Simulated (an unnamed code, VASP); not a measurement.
# One calculation of GaAs, two programs

POSCAR

```
GaAs
1.0
    0.0000000000      2.8614159464      2.8614159464
    2.8614159464      0.0000000000      2.8614159464
    2.8614159464      2.8614159464      0.0000000000
Ga As
1 1
Direct
    0.0000000000      0.0000000000      0.0000000000
    0.2500000000      0.2500000000      0.2500000000
```

INCAR.step1

```
SYSTEM = GaAs
  ALGO = Normal
  EDIFF = 1E-5
  ENCUT = 560
  GGA = PE
  GGA_COMPAT = .FALSE.
  ISMEAR = -1
  LASPH = .TRUE.
  LCHARG = .FALSE.
  LREAL = .FALSE.
  LSORBIT = .TRUE.
  LWAVE = .TRUE.
  MAGMOM = 0 0 0 0 0 0
  NBANDS = 40
  NELM = 200
  PREC = Accurate
  SIGMA = 0.02
```

File INCAR.step2:

```
SYSTEM = GaAs
  ALGO = Normal
  EDIFF = 1E-6
  ENCUT = 560
  GGA_COMPAT = .FALSE.
  ISIF = 2
  ISMEAR = -1
  ISTART = 1
  LASPH = .TRUE.
  LCHARG = .TRUE.
  LMIXTAU = .TRUE.
  LORBIT = 11
  LORBMOM = .TRUE.
  LREAL = .FALSE.
  LSORBIT = .TRUE.
  LVHAR = .TRUE.
  LWAVE = .FALSE.
  MAGMOM = 0 0 0 0 0 0
  METAGGA = R2SCAN
  NBANDS = 40
  NELM = 200
  PREC = Accurate
  SIGMA = 0.02
```

KPOINTS

```
k-points
0
G
  8 8 8
  0 0 0
```

Input for the unnamed code:

```yaml
crystal:
  lattice:
    - [0.0, 2.8614159464, 2.8614159464]
    - [2.8614159464, 0.0, 2.8614159464]
    - [2.8614159464, 2.8614159464, 0.0]
  atoms:
    - { symbol: Ga, position: [0.0, 0.0, 0.0] }
    - { symbol: As, position: [0.25, 0.25, 0.25] }
kpoints:
  mp_grid: { grid: [8, 8, 8] }
  band_path:
    path:
      - [0.0, 0.0, 0.0]
      - [-0.5, -0.5, 0.0]
      - [-0.375, -0.375, 0.25]
      - [-0.375, 0.0, 0.375]
      - [0.0, 0.0, 0.5]
      - [-0.5, -0.25, 0.25]
    npoints: 1
hamiltonian:
  xc: r2scan
scf:
  occupations: { method: fermi_dirac, width: 0.02 }
  n_extra_bands: 8
magnetization:
  noncollinear: true
  spin_orbit: true
output:
  forces: true
  stress: true
  eigenvalues: true
```

Change from the starting cell: hydrostatic strain +1.0%.

Alike in both runs: task single point; functional r2SCAN; k mesh 8 × 8 × 8; occupations fermi-dirac, width 0.02 eV; non-collinear spin, spin-orbit coupling.

|  | VASP | unnamed code |
| --- | --- | --- |
| version | VASP 6.6.1 | unnamed code |
| potentials or method | VASP PAW PBE potentials, release 64 (Ga_d, As_d) | plane waves, PAW |
| plane-wave cutoff (eV) | 560 | 500 |
| valence electrons in the cell | 28 | 28 |

```tsv
	VASP	unnamed code	unnamed code less VASP
pressure (GPa)	-1.9	-2.0	-0.08
```

VASP's potentials were made for PBE, not for r2SCAN. The functional is the same, so the differences come from potentials, cutoffs and numerics.

Time and hardware:

|  | unnamed code | VASP |
| --- | --- | --- |
| wall time | 6.1 s | not given |
| run on | 2 threads | 1 core |
| processor | AMD EPYC 7R13 (Zen 3) | Intel Xeon Platinum 8488C (Sapphire Rapids) |
| GPUs | 1 NVIDIA H100 GPU | none |
| launch command | not recorded | `mpirun -np 1 vasp_ncl > vasp.out` |

Each time is that of a single run on a shared host, so it is rough. A run may also have computed things that aren't shown. The unnamed code was a development build. These times show the scale of the cost.
